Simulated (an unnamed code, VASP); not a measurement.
**TePdO in VASP and in the unnamed code**

```
Pd O Te
1.0
     3.58300    0.00000    0.00000
    -1.79150    3.10297    0.00000
     0.00000    0.00000   29.60273
Pd O Te
1 1 1
Direct
  0.00000 0.00000 0.31095
  0.33333 0.66667 0.33939
  0.66667 0.33333 0.26174
```

Alike in both runs: task single point; functional PBE; k mesh 12 × 12 × 1; occupations fermi-dirac, width 0.02 eV; no spin polarisation.

```csv
,VASP,unnamed code
version,VASP 6.6.1,unnamed code
potentials or method,"VASP PAW PBE potentials, release 64 (Pd, O, Te)","plane waves, PAW"
plane-wave cutoff (eV),520,420
valence electrons in the cell,22,40
```

```tsv
	VASP	unnamed code	unnamed code less VASP
rms of the force components (eV/Å)	0.127	0.140	+0.0126
```

Atom by atom the forces differ by 0.013 eV/Å (rms over components). VASP's potentials hold 22 valence electrons a cell and the unnamed code's 40, so a difference there can come from the potentials and not from the codes.

Neither program's run includes spin-orbit coupling.

How long it took:

|  | VASP | unnamed code |
| --- | --- | --- |
| wall time | not given | 14 s |
| run on | 1 core | 4 threads |
| processor | virtual AMD Turin | Arm Neoverse N1 |
| launch command | `mpirun -np 1 vasp_std > vasp.out` | `dft run input.yaml --threads 4 --pin off --max-ram 5529MiB --backend cpu --events-out ev --progress --plain --runs-dir out` |

Each time is that of a single run on a shared host, so it is rough. A run may also have computed things that aren't shown. The unnamed code was a development build. These times show the scale of the cost.
